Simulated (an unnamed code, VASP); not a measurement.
One calculation of ZrSi3, two programs

INCAR

```
SYSTEM = ZrSi3
PREC = Accurate
ENCUT = 520
EDIFF = 1E-7
ISMEAR = 0
SIGMA = 0.05
LREAL = .FALSE.
LASPH = .TRUE.
NELM = 60
ALGO = Normal
ISIF = 2
LWAVE = .FALSE.
LCHARG = .FALSE.
GGA = PE
NBANDS = 20
```

The input KPOINTS:

```
Automatic mesh
0
G
  8 8 8
  0 0 0
```

POSCAR

```
ZrSi3
1.0
    3.9899433751      0.0000000000      0.0000000000
    0.0000000000      3.9899433751      0.0000000000
    0.0000000000      0.0000000000      3.9899433751
Zr Si
1 3
Direct
    0.0000000000      0.0000000000      0.0000000000
    0.0000000000      0.5200504099      0.5000000000
    0.5000000000      0.5000000000      0.0000000000
    0.5000000000      0.0000000000      0.5000000000
```

Input for the unnamed code:

```yaml
crystal:
  lattice:
    - [3.9899433751, 0.0, 0.0]
    - [0.0, 3.9899433751, 0.0]
    - [0.0, 0.0, 3.9899433751]
  atoms:
    - { symbol: Zr, position: [0.0, 0.0, 0.0] }
    - { symbol: Si, position: [0.0, 0.5200504099, 0.5] }
    - { symbol: Si, position: [0.5, 0.5, 0.0] }
    - { symbol: Si, position: [0.5, 0.0, 0.5] }
basis:
  ecutwfc: 420
  ecutrho_ratio: 4
kpoints:
  mp_grid: { grid: [8, 8, 8] }
hamiltonian:
  xc: pbe
scf:
  occupations: { method: gaussian, width: 0.05 }
output:
  forces: true
  stress: true
  eigenvalues: true
  write_density: true
  write_potential: true
  elf: true
  volumetric_format: npy
```

Alike in both runs: task single point; functional PBE; k mesh 8 × 8 × 8; occupations gaussian, width 0.05 eV; no spin polarisation.

|  | VASP | unnamed code |
| --- | --- | --- |
| version | VASP 6.6.1 | unnamed code |
| potentials or method | VASP PAW PBE potentials, release 64 (Zr_sv, Si), cutoff 520 eV | scalar-relativistic, plane waves, PAW |
| valence electrons in the cell | 24 | 24 |

```tsv
	VASP	unnamed code	unnamed code less VASP
gap on the k mesh at the Fermi level (eV)	none	none	-
pressure (GPa)	0.2	0.2	-0.01
traceless stress, the component that is largest in VASP (GPa)	0.14	0.14	0.000
rms of the force components (eV/Å)	0.169	0.169	0.0000
```

Atom by atom the forces differ by 0.000 eV/Å (rms over components). A gap of «none» marks a metal or a gap that the smearing closes.

Cost of the runs:

- unnamed code: 7.8 s of wall time on 2 threads of an Arm Neoverse V2, started by `dft run input.yaml --threads 2 --pin off --max-ram 2662MiB --backend cpu --events-out ev --progress --plain --runs-dir out`.

Each run was timed once on a shared host, so it is rough. A time includes anything else that the run computed. The unnamed code was a development build.
